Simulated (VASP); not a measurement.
# GaN (P6_3mc) in VASP: single point with PBE

Aim: the single point of GaN with PBE.

Everything below comes from runs of VASP 6.6.1. Logs are shortened: lines on timing, memory, paths and dates and some standing lists are left out, and cuts for length are marked.

### 1 The cell of the first run

Symmetry: P6_3mc, No. 186, hexagonal system. Conventional cell: a = 3.212 Å, b = 3.212 Å, c = 10.357 Å, α = 90.00°, β = 90.00°, γ = 120.00°. Ga (site symmetry 3m) has 4 N at 1.95 to 2.00 Å within 2.6 Å. Ga (site symmetry 3m) has 3 N at 1.94 Å within 2.6 Å. N (site symmetry 3m) has 3 Ga at 1.95 Å within 2.6 Å. N (site symmetry 3m) has 4 Ga at 1.94 to 2.00 Å within 2.6 Å.

### 2 Single point, PBE

Input file INCAR:

```
  ALGO = Normal
  EDIFF = 1E-6
  ENCUT = 600
  GGA = PE
  GGA_COMPAT = F
  ISIF = 2
  ISMEAR = 0
  LASPH = T
  LCHARG = F
  LREAL = F
  LWAVE = F
  NBANDS = 46
  NELM = 120
  PREC = Accurate
  SIGMA = 0.01
```

Input file KPOINTS:

```
k-points
0
Gamma
  6 6 2
```

Input file POSCAR:

```
GaN
1.0
    3.2115400000      0.0000000000      0.0000000000
   -1.6057700000      2.7812752253      0.0000000000
    0.0000000000      0.0000000000     10.3568400000
Ga N
4 4
Direct
    0.0000000000      0.0000000000      0.2858700000
    0.0000000000      0.0000000000      0.7858700000
    0.3333333333      0.6666666667      0.5373500000
    0.6666666667      0.3333333333      0.0373500000
    0.3333333333      0.6666666667      0.8437400000
    0.6666666667      0.3333333333      0.3437400000
    0.0000000000      0.0000000000      0.5930400000
    0.0000000000      0.0000000000      0.0930400000
```

Potentials or basis: VASP PAW PBE potentials, release 64 (Ga_d, N).

Command:

```bash
$ cat potpaw_PBE.64/Ga_d/POTCAR potpaw_PBE.64/N/POTCAR > POTCAR
$ mpirun -np 1 vasp_std > vasp.out
```

OUTCAR:

```text
EDIFF = 1E-6
   ENCUT = 600
   GGA = PE
   ISIF = 2
   ISMEAR = 0
   LASPH = T
   LREAL = F
   NELM = 120
   PREC = Accurate

 ion  position               nearest neighbor table
   1  0.000  0.000  0.286-   6 1.95   6 1.95   6 1.95   8 2.00
   2  0.000  0.000  0.786-   5 1.95   5 1.95   5 1.95   7 2.00
   3  0.333  0.667  0.537-   7 1.94   7 1.94   7 1.94
   4  0.667  0.333  0.037-   8 1.94   8 1.94   8 1.94
   5  0.333  0.667  0.844-   2 1.95   2 1.95   2 1.95
   6  0.667  0.333  0.344-   1 1.95   1 1.95   1 1.95
   7  0.000  0.000  0.593-   3 1.94   3 1.94   3 1.94   2 2.00
   8  0.000  0.000  0.093-   4 1.94   4 1.94   4 1.94   1 2.00

  LATTYP: Found a hexagonal cell.
 ALAT       =     3.2115400000
 C/A-ratio  =     3.2248827665

  Lattice vectors:

 A1 = (   3.2115400000,   0.0000000000,   0.0000000000)
 A2 = (  -1.6057700000,   2.7812752253,   0.0000000000)
 A3 = (   0.0000000000,   0.0000000000,  10.3568400000)

Analysis of symmetry for initial positions (statically):
=====================================================================
 Subroutine PRICEL returns:
 Original cell was already a primitive cell.

 Routine SETGRP: Setting up the symmetry group for a
 hexagonal supercell.

 Subroutine GETGRP returns: Found 12 space group operations
 (whereof  6 operations were pure point group operations)
 out of a pool of 24 trial point group operations.

The static configuration has the point symmetry C_3v.
 The point group associated with its full space group is C_6v.

Analysis of symmetry for dynamics (positions and initial velocities):
=====================================================================
 Subroutine PRICEL returns:
 Original cell was already a primitive cell.

 Routine SETGRP: Setting up the symmetry group for a
 hexagonal supercell.

 Subroutine GETGRP returns: Found 12 space group operations
 (whereof  6 operations were pure point group operations)
 out of a pool of 24 trial point group operations.

The dynamic configuration has the point symmetry C_3v.
 The point group associated with its full space group is C_6v.

 Subroutine INISYM returns: Found 12 space group operations
 (whereof  6 operations are pure point group operations),
 and found     1 'primitive' translations

----------------------------------------------------------------------------------------

                                     Primitive cell

  volume of cell :      92.5091

  direct lattice vectors                    reciprocal lattice vectors
     3.211540000  0.000000000  0.000000000     0.311377096  0.179773650  0.000000000
    -1.605770000  2.781275225  0.000000000     0.000000000  0.359547301  0.000000000
     0.000000000  0.000000000 10.356840000     0.000000000  0.000000000  0.096554548

  length of vectors
     3.211540000  3.211540000 10.356840000     0.359547301  0.359547301  0.096554548

  position of ions in fractional coordinates (direct lattice)
     0.000000000  0.000000000  0.285870000
     0.000000000  0.000000000  0.785870000
     0.333333333  0.666666667  0.537350000
     0.666666667  0.333333333  0.037350000
     0.333333333  0.666666667  0.843740000
     0.666666667  0.333333333  0.343740000
     0.000000000  0.000000000  0.593040000
     0.000000000  0.000000000  0.093040000

  ion indices of the primitive-cell ions
   primitive index   ion index
                 1           1
                 2           2
                 3           3
                 4           4
                 5           5
                 6           6
                 7           7
                 8           8

----------------------------------------------------------------------------------------

 KPOINTS: k-points

Automatic generation of k-mesh.
 Grid dimensions read from file:
 generate k-points for:    6    6    2

 Generating k-lattice:

  Cartesian coordinates                     Fractional coordinates (reciprocal lattice)
     0.051896183  0.029962275  0.000000000     0.166666667  0.000000000  0.000000000
     0.000000000  0.059924550  0.000000000     0.000000000  0.166666667  0.000000000
     0.000000000  0.000000000  0.048277274     0.000000000  0.000000000  0.500000000

  Length of vectors
     0.059924550  0.059924550  0.048277274

  Shift w.r.t. Gamma in fractional coordinates (k-lattice)
     0.000000000  0.000000000  0.000000000

 Subroutine IBZKPT returns following result:
 ===========================================

 Found     14 irreducible k-points:

 Following reciprocal coordinates:
            Coordinates               Weight
  0.000000  0.000000  0.000000      1.000000
  0.166667 -0.000000  0.000000      6.000000
  0.333333 -0.000000  0.000000      6.000000
  0.500000 -0.000000  0.000000      3.000000
  0.166667  0.166667  0.000000      6.000000
  0.333333  0.166667  0.000000     12.000000
  0.333333  0.333333  0.000000      2.000000
  0.000000  0.000000  0.500000      1.000000
  0.166667 -0.000000  0.500000      6.000000
  0.333333 -0.000000  0.500000      6.000000
  0.500000 -0.000000  0.500000      3.000000
  0.166667  0.166667  0.500000      6.000000
  0.333333  0.166667  0.500000     12.000000
  0.333333  0.333333  0.500000      2.000000
   k-points           NKPTS =     14   k-points in BZ     NKDIM =     14   number of bands    NBANDS=     46
   number of dos      NEDOS =    301   number of ions     NIONS =      8
   total plane-waves  NPLWV =  65856
   dimension x,y,z NGX =    28 NGY =   28 NGZ =   84
   dimension x,y,z NGXF=    56 NGYF=   56 NGZF=  168
   ions per type =               4   4
   NGX,Y,Z   is equivalent  to a cutoff of  14.49, 14.49, 13.48 a.u.
   NGXF,Y,Z  is equivalent  to a cutoff of  28.99, 28.99, 26.97 a.u.
 SYSTEM =  unknown system
   PREC   = accura    normal or accurate (medium, high low for compatibility)
   ISTART =      0    job   : 0-new  1-cont  2-samecut
   ICHARG =      2    charge: 1-file 2-atom 10-const
   ISPIN  =      1    spin polarized calculation?
   LNONCOLLINEAR =      F non collinear calculations
   LSORBIT =      F    spin-orbit coupling
   LASPH  =      T    aspherical Exc in radial PAW
   ENCUT  =  600.0 eV  44.10 Ry    6.64 a.u.   6.41  6.41 20.69*2*pi/ulx,y,z
   NELM   =    120;   NELMIN=  2; NELMDL= -5     # of ELM steps
   EDIFF  = 0.1E-05   stopping-criterion for ELM
   LREAL  =      F    real-space projection
[... 7 lines left out ...]
   TEBEG  =    0.0;   TEEND  =   0.0 temperature during run
   PSTRESS=    0.0 pullay stress
   NELECT =      72.0000    total number of electrons
   NUPDOWN=      -1.0000    fix difference up-down
   EMIN   =  10.00;   EMAX   =-10.00  energy-range for DOS
   EFERMI =   0.00;   METHOD = LEGACY
   ISMEAR =     0;   SIGMA  =   0.01  broadening in eV -4-tet -1-fermi 0-gaus
   EFERMI_NEDOS =   21; number of points for ismear=-14 and -15
   IALGO  =     38    algorithm
   IMIX   =      4    mixing-type and parameters
     AMIX     =   0.40;   BMIX     =  1.00
     AMIX_MAG =   1.60;   BMIX_MAG =  1.00
  volume/ion in A,a.u.               =      11.56        78.04
  Fermi-wavevector in a.u.,A,eV,Ry     =   1.505882  2.845703 30.853648  2.267679
  Thomas-Fermi vector in A             =   2.616672
   LORBIT       =      0    0 simple, 1 ext, 2 COOP (PROOUT), +10 PAW based schemes
   GGA     = PE    functional components
   LHFCALC =     F    Hartree Fock is set to
   AEXX    =    0.0000 exact exchange contribution
   IVDW    =     0    specifies the selected vdW correction
   LEPSILON=     F    determine dielectric tensor
   LRPA    =     F    only Hartree local field effects (RPA)
 non-spin polarized calculation
 Gauss-broadening in eV      SIGMA  =   0.01
  energy-cutoff  :      600.00
  volume of cell :       92.51
 maximum number of plane-waves:      3120
 NGX is ok and might be reduce to    28

 number of electron      71.9999983 magnetization

 Free energy of the ion-electron system (eV)
  ---------------------------------------------------
  ext. energy  EPLUGINS =         0.00000000
  ---------------------------------------------------
  free energy    TOTEN  =       -46.34309596 eV

  energy without entropy =      -46.34309596  energy(sigma->0) =      -46.34309596

 E-fermi :   5.7844     XC(G=0): -11.7097

 val. band max:        5.6802642250   @ k =   0.0000   0.0000   0.0000
 cond. band min:       6.4941256033   @ k =   0.0000   0.0000   0.0000
 fundamental gap:      0.8138613783
 Fermi energy:         5.7843590884

 k-point     1 :       0.0000    0.0000    0.0000
  band No.  band energies     occupation
      1     -10.7093      2.00000
      2     -10.4204      2.00000
      3      -9.6169      2.00000
      4      -9.5204      2.00000
      5      -8.7003      2.00000
      6      -8.7003      2.00000
[... 38 lines left out ...]
     45      14.2844      0.00000
     46      15.0030      0.00000

 k-point     2 :       0.1667   -0.0000    0.0000
  band No.  band energies     occupation
      1     -10.4847      2.00000
      2     -10.2762      2.00000
      3      -9.4677      2.00000
      4      -9.4412      2.00000
      5      -8.7198      2.00000
      6      -8.7168      2.00000
[... 38 lines left out ...]
     45      14.3475      0.00000
     46      14.6741      0.00000

 k-point     3 :       0.3333   -0.0000    0.0000
  band No.  band energies     occupation
      1     -10.1429      2.00000
      2     -10.0732      2.00000
      3      -9.2774      2.00000
      4      -9.2595      2.00000
      5      -8.7018      2.00000
      6      -8.6897      2.00000
[... 528 lines left out ...]
     45      14.5336      0.00000
     46      14.5401      0.00000

 k-point    14 :       0.3333    0.3333    0.5000
  band No.  band energies     occupation
      1      -9.9905      2.00000
      2      -9.9905      2.00000
      3      -9.1825      2.00000
      4      -9.1825      2.00000
      5      -8.6564      2.00000
      6      -8.6564      2.00000
[... 38 lines left out ...]
     45      14.3777      0.00000
     46      14.3803      0.00000

------------------------ aborting loop because EDIFF is reached ----------------------------------------

  FORCE on cell =-STRESS in cart. coord.  units (eV):
  Direction    XX          YY          ZZ          XY          YZ          ZX
  --------------------------------------------------------------------------------------
  -------------------------------------------------------------------------------------
  Total       -1.5997496     -1.5997496      2.7377937      0.0000000      0.0000000      0.0000000
  in kB      -27.7062668    -27.7062668     47.4161978      0.0000000      0.0000000      0.0000000
  external PRESSURE =      -2.6654453 kB  Pullay stress =       0.0000000 kB

 VOLUME and BASIS-vectors are now :
 -----------------------------------------------------------------------------
  energy-cutoff  :      600.00
  volume of cell :       92.51
      direct lattice vectors                 reciprocal lattice vectors
     3.211540000  0.000000000  0.000000000     0.311377096  0.179773650  0.000000000
    -1.605770000  2.781275225  0.000000000     0.000000000  0.359547301  0.000000000
     0.000000000  0.000000000 10.356840000     0.000000000  0.000000000  0.096554548

 POSITION                                       TOTAL-FORCE (eV/Angst)
 -----------------------------------------------------------------------------------
      0.00000      0.00000      2.96071        -0.000000     -0.000000      0.025853
      0.00000      0.00000      8.13913         0.000000      0.000000      0.025853
     -0.00000      1.85418      5.56525        -0.000000      0.000000     -0.139036
      1.60577      0.92709      0.38683         0.000000      0.000000     -0.139036
     -0.00000      1.85418      8.73848         0.000000     -0.000000      0.327687
      1.60577      0.92709      3.56006        -0.000000      0.000000      0.327687
      0.00000      0.00000      6.14202        -0.000000      0.000000     -0.214504
      0.00000      0.00000      0.96360         0.000000      0.000000     -0.214504
 -----------------------------------------------------------------------------------
    total drift:                                0.000000      0.000000      0.000982

  FREE ENERGIE OF THE ION-ELECTRON SYSTEM (eV)
  ---------------------------------------------------
  free  energy   TOTEN  =       -46.3430959631 eV

  energy  without entropy=      -46.3430959631  energy(sigma->0) =      -46.34309596
```

Run time: 88 s. Hardware: 1 thread of AMD EPYC 7R13 (Zen 3), shared host; peak memory 0.24 GiB.

Results:

```
Free energy            : -46.3431 eV
Pressure               : -0.3 GPa
Largest force          : 0.328 eV/Å
Band gap on the k mesh : 0.81 eV
```

Forces on the atoms (eV/Å):
```
Ga   0.000  0.000  0.026
Ga   0.000  0.000  0.026
Ga   0.000  0.000 -0.139
Ga   0.000  0.000 -0.139
N    0.000  0.000  0.328
N    0.000  0.000  0.328
N    0.000  0.000 -0.215
N    0.000  0.000 -0.215
```

Stress tensor (GPa, compression positive):
```
-2.77  0.00  0.00
 0.00 -2.77  0.00
 0.00  0.00  4.74
```

Levels at points of the mesh, in eV from the valence-band top:
```csv
k point,band 32,band 33,band 34,band 35,band 36,band 37,band 38,band 39,band 40,band 41
"(0.00, 0.00, 0.00)",-0.57,-0.57,-0.54,-0.54,0.00,0.81,3.31,3.51,3.57,7.00
"(0.50, 0.00, 0.00)",-2.33,-2.15,-1.93,-1.52,-0.75,1.94,2.44,4.70,4.74,5.84
"(0.00, 0.00, 0.50)",-1.39,-0.56,-0.56,-0.56,-0.56,2.25,2.25,3.62,3.62,7.38
"(0.50, 0.00, 0.50)",-3.04,-1.77,-1.77,-1.40,-1.40,2.48,2.48,4.49,4.49,5.93
```

Caveat: the stress differs along the axes, from -3 to 5 GPa.
